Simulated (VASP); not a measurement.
A run of VASP 6.6.1 is set up as follows.

File INCAR:

```
PREC = Accurate
ENCUT = 600
EDIFF = 1E-6
ISMEAR = 0
SIGMA = 0.15
LREAL = False
LASPH = True
NELM = 120
ALGO = Normal
ISIF = 2
LWAVE = False
LCHARG = True
GGA = PE
LELF = True
LVHAR = True
NBANDS = 34
GGA_COMPAT = False
```

The input KPOINTS:

```
regular mesh
0
Gamma
  3 3 3
```

POSCAR

```
Ta3BN3
1.0
    2.7211791189     -3.3429627382      0.2216819293
    2.7211791189      3.3429627382      0.2216819293
   -1.8973288692      0.0000000000      3.8663624205
Ta B N
3 1 3
Direct
    0.1122049588      0.6915896787      0.8467071209
    0.6915896787      0.1122049588      0.8467071209
    0.4235922252      0.4235922252      0.3700783498
    0.9206538740      0.9206538740      0.3338409814
   -0.0584353589      0.5602636905      0.2882576415
    0.5602636905     -0.0584353589      0.2882576415
    0.1586168017      0.1586168017      0.6742427240
```

Potentials or basis: VASP PAW PBE potentials, release 64 (Ta_pv, B, N).

The run is started by

```sh
$ cat potpaw_PBE.64/Ta_pv/POTCAR potpaw_PBE.64/B/POTCAR potpaw_PBE.64/N/POTCAR > POTCAR
$ mpirun -np 1 vasp_std > vasp.out
```

**Question.** Estimate the band gap on the k mesh.

**Answer.** Zero (an odd number of electrons rules out a gap without spin polarisation).

**Question.** Predict the largest force.

**Answer.** 0.045 eV/Å.

**Question.** What does it give for the pressure?

**Answer.** 0.4 GPa.

Stress tensor (GPa, compression positive):
```
0.03 0.00 0.07
0.00 0.52 0.00
0.07 0.00 0.52
```

Caveat: the k points lie up to 0.52 Å⁻¹ apart, too coarse for converged energies and pressures of a metal; spin-orbit coupling is left out, which moves the levels of the heavy elements; an odd number of electrons without spin polarisation forces a metal; a magnetic or distorted state may lie lower.

Time and hardware: the PBE single point behind this (7 atoms in its input) took 41 s on one MPI rank of Intel Xeon 8481C. The host was shared with other jobs.
